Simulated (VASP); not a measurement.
# Si2Mo (fluorite type) (Fm-3m) in VASP: single point with PBE

Aim: the single point of Si2Mo (fluorite type) with PBE.

Program: VASP 6.6.1. These are calculated values, not measurements. Logs are shortened: lines on timing, memory, paths and dates and some standing lists are left out, and cuts for length are marked.

## (1) The cell of the first run

It takes space group Fm-3m (No. 225, cubic). The conventional cell has a = 5.855 Å, b = 5.855 Å, c = 5.855 Å, α = 90.00°, β = 90.00°, γ = 90.00°. Within 3.3 Å of Mo (site symmetry m-3m) lie 8 Si at 2.54 Å. Si (site symmetry -43m) has 4 Mo at 2.54 Å and 6 Si at 2.93 Å within 3.3 Å.

## (2) Single point, PBE (16.73 Å³/atom)

Contents of INCAR:

```
SYSTEM = Si2Mo
ALGO = Normal
EDIFF = 1E-6
ENCUT = 500
GGA = PE
GGA_COMPAT = .False.
ISIF = 2
ISMEAR = -1
LASPH = .True.
LCHARG = .False.
LREAL = .False.
LWAVE = .False.
NBANDS = 18
NELM = 120
PREC = Accurate
SIGMA = 0.05
```

Contents of KPOINTS:

```
k-points
0
Gamma
  10 10 10
  0 0 0
```

Contents of POSCAR:

```
Si2Mo
1.0
    0.0000000000      2.9275809788      2.9275809788
    2.9275809788      0.0000000000      2.9275809788
    2.9275809788      2.9275809788      0.0000000000
Mo Si
1 2
Direct
    0.0000000000      0.0000000000      0.0000000000
    0.2500000000      0.2500000000      0.2500000000
    0.7500000000      0.7500000000      0.7500000000
```

Potentials or basis: VASP PAW PBE potentials, release 64 (Mo_sv, Si).

Started as:

```sh
$ cat potpaw_PBE.64/Mo_sv/POTCAR potpaw_PBE.64/Si/POTCAR > POTCAR
$ mpirun -np 1 vasp_std > vasp.out
```

OUTCAR:

```text
SYSTEM = Si2Mo
   EDIFF = 1E-6
   ENCUT = 500
   GGA = PE
   ISIF = 2
   ISMEAR = -1
   LASPH = .True.
   LREAL = .False.
   NELM = 120
   PREC = Accurate

 ion  position               nearest neighbor table
   1  0.000  0.000  0.000-   3 2.54   3 2.54   3 2.54   2 2.54   3 2.54   2 2.54   2 2.54   2 2.54

   2  0.250  0.250  0.250-   1 2.54   1 2.54   1 2.54   1 2.54   3 2.93   3 2.93   3 2.93   3 2.93
                             3 2.93   3 2.93
   3  0.750  0.750  0.750-   1 2.54   1 2.54   1 2.54   1 2.54   2 2.93   2 2.93   2 2.93   2 2.93
                             2 2.93   2 2.93

  LATTYP: Found a face centered cubic cell.
 ALAT       =     5.8551619576

  Lattice vectors:

 A1 = (   0.0000000000,   2.9275809788,   2.9275809788)
 A2 = (   2.9275809788,   0.0000000000,   2.9275809788)
 A3 = (   2.9275809788,   2.9275809788,   0.0000000000)

Analysis of symmetry for initial positions (statically):
=====================================================================
 Subroutine PRICEL returns:
 Original cell was already a primitive cell.

 Routine SETGRP: Setting up the symmetry group for a
 face centered cubic supercell.

 Subroutine GETGRP returns: Found 48 space group operations
 (whereof 48 operations were pure point group operations)
 out of a pool of 48 trial point group operations.

The static configuration has the point symmetry O_h .

Analysis of symmetry for dynamics (positions and initial velocities):
=====================================================================
 Subroutine PRICEL returns:
 Original cell was already a primitive cell.

 Routine SETGRP: Setting up the symmetry group for a
 face centered cubic supercell.

 Subroutine GETGRP returns: Found 48 space group operations
 (whereof 48 operations were pure point group operations)
 out of a pool of 48 trial point group operations.

The dynamic configuration has the point symmetry O_h .

 Subroutine INISYM returns: Found 48 space group operations
 (whereof 48 operations are pure point group operations),
 and found     1 'primitive' translations

----------------------------------------------------------------------------------------

                                     Primitive cell
[... 87 lines left out ...]
   ISPIN  =      1    spin polarized calculation?
   LNONCOLLINEAR =      F non collinear calculations
   LSORBIT =      F    spin-orbit coupling
   LASPH  =      T    aspherical Exc in radial PAW
   ENCUT  =  500.0 eV  36.75 Ry    6.06 a.u.   7.55  7.55  7.55*2*pi/ulx,y,z
   NELM   =    120;   NELMIN=  2; NELMDL= -5     # of ELM steps
   EDIFF  = 0.1E-05   stopping-criterion for ELM
   LREAL  =      F    real-space projection
   EDIFFG = 0.1E-04   stopping-criterion for IOM
   NSW    =      0    number of steps for IOM
   IBRION =     -1    ionic relax: 0-MD 1-quasi-New 2-CG
   NFREE  =      0    steps in history (QN), initial steepest desc. (CG)
   ISIF   =      2    stress and relaxation
   ISYM   =      2    0-nonsym 1-usesym 2-fastsym
   POTIM  = 0.5000    time-step for ionic-motion
   TEBEG  =    0.0;   TEEND  =   0.0 temperature during run
   PSTRESS=    0.0 pullay stress
   NELECT =      22.0000    total number of electrons
   NUPDOWN=      -1.0000    fix difference up-down
   EMIN   =  10.00;   EMAX   =-10.00  energy-range for DOS
   EFERMI =   0.00;   METHOD = LEGACY
   ISMEAR =    -1;   SIGMA  =   0.05  broadening in eV -4-tet -1-fermi 0-gaus
   EFERMI_NEDOS =   21; number of points for ismear=-14 and -15
   IALGO  =     38    algorithm
   IMIX   =      4    mixing-type and parameters
     AMIX     =   0.40;   BMIX     =  1.00
     AMIX_MAG =   1.60;   BMIX_MAG =  1.00
  volume/ion in A,a.u.               =      16.73       112.88
  Fermi-wavevector in a.u.,A,eV,Ry     =   1.243646  2.350150 21.043527  1.546656
  Thomas-Fermi vector in A             =   2.377948
   LORBIT       =      0    0 simple, 1 ext, 2 COOP (PROOUT), +10 PAW based schemes
   GGA     = PE    functional components
   LHFCALC =     F    Hartree Fock is set to
   AEXX    =    0.0000 exact exchange contribution
   IVDW    =     0    specifies the selected vdW correction
   LEPSILON=     F    determine dielectric tensor
   LRPA    =     F    only Hartree local field effects (RPA)
 non-spin polarized calculation
  energy-cutoff  :      500.00
  volume of cell :       50.18
 maximum number of plane-waves:      1296
   NGX = 15   NGY = 15   NGZ = 15

 number of electron      22.0000004 magnetization

 Free energy of the ion-electron system (eV)
  ---------------------------------------------------
  ext. energy  EPLUGINS =         0.00000000
  ---------------------------------------------------
  free energy    TOTEN  =       -20.78334844 eV

  energy without entropy =      -20.76737173  energy(sigma->0) =      -20.77536009

 E-fermi :   9.0040     XC(G=0): -11.1526

 val. band max:        8.9951988633   @ k =   0.4000   0.3000   0.0000
 cond. band min:       9.0337547765   @ k =   0.5000   0.4000   0.1000
 fundamental gap:      0.0385559132
 Fermi energy:         9.0039863590

 k-point     1 :       0.0000    0.0000    0.0000
  band No.  band energies     occupation
      1     -51.2854      2.00000
      2     -25.4882      2.00000
      3     -25.4882      2.00000
      4     -25.4882      2.00000
      5      -2.5219      2.00000
      6       4.6280      2.00000
[... 481 lines left out ...]
      5      -0.3751      2.00000
      6       1.9626      2.00000
[... 10 lines left out ...]
     17      15.4562      0.00000
     18      15.7734      0.00000

 [... further k-points ...]

------------------------ aborting loop because EDIFF is reached ----------------------------------------

  FORCE on cell =-STRESS in cart. coord.  units (eV):
  Direction    XX          YY          ZZ          XY          YZ          ZX
  --------------------------------------------------------------------------------------
  -------------------------------------------------------------------------------------
  Total        0.0262045      0.0262045      0.0262045      0.0000000     -0.0000000      0.0000000
  in kB        0.8366233      0.8366233      0.8366233      0.0000000     -0.0000000      0.0000000
  external PRESSURE =       0.8366233 kB  Pullay stress =       0.0000000 kB

 VOLUME and BASIS-vectors are now :
 -----------------------------------------------------------------------------
  energy-cutoff  :      500.00
  volume of cell :       50.18
      direct lattice vectors                 reciprocal lattice vectors
     0.000000000  2.927580979  2.927580979    -0.170789469  0.170789469  0.170789469
     2.927580979  0.000000000  2.927580979     0.170789469 -0.170789469  0.170789469
     2.927580979  2.927580979  0.000000000     0.170789469  0.170789469 -0.170789469

 POSITION                                       TOTAL-FORCE (eV/Angst)
 -----------------------------------------------------------------------------------
      0.00000      0.00000      0.00000        -0.000000      0.000000     -0.000000
      1.46379      1.46379      1.46379         0.000000     -0.000000      0.000000
      4.39137      4.39137      4.39137         0.000000      0.000000     -0.000000
 -----------------------------------------------------------------------------------
    total drift:                                0.000000     -0.000000     -0.000000

  FREE ENERGIE OF THE ION-ELECTRON SYSTEM (eV)
  ---------------------------------------------------
  free  energy   TOTEN  =       -20.7833484431 eV

  energy  without entropy=      -20.7673717347  energy(sigma->0) =      -20.77536009
```

Run time: 37 s. Hardware: 1 thread of Intel Xeon 8481C, shared host; peak memory 0.19 GiB.

Results:

| Property | Result |
| --- | --- |
| Free energy | -20.7833 eV |
| Pressure | 0.1 GPa |
| Band gap on the k mesh | zero (bands 11 and 12 overlap by 1.24 eV) |

The gap in the log of VASP goes by the Fermi energy; the results here count the filled bands.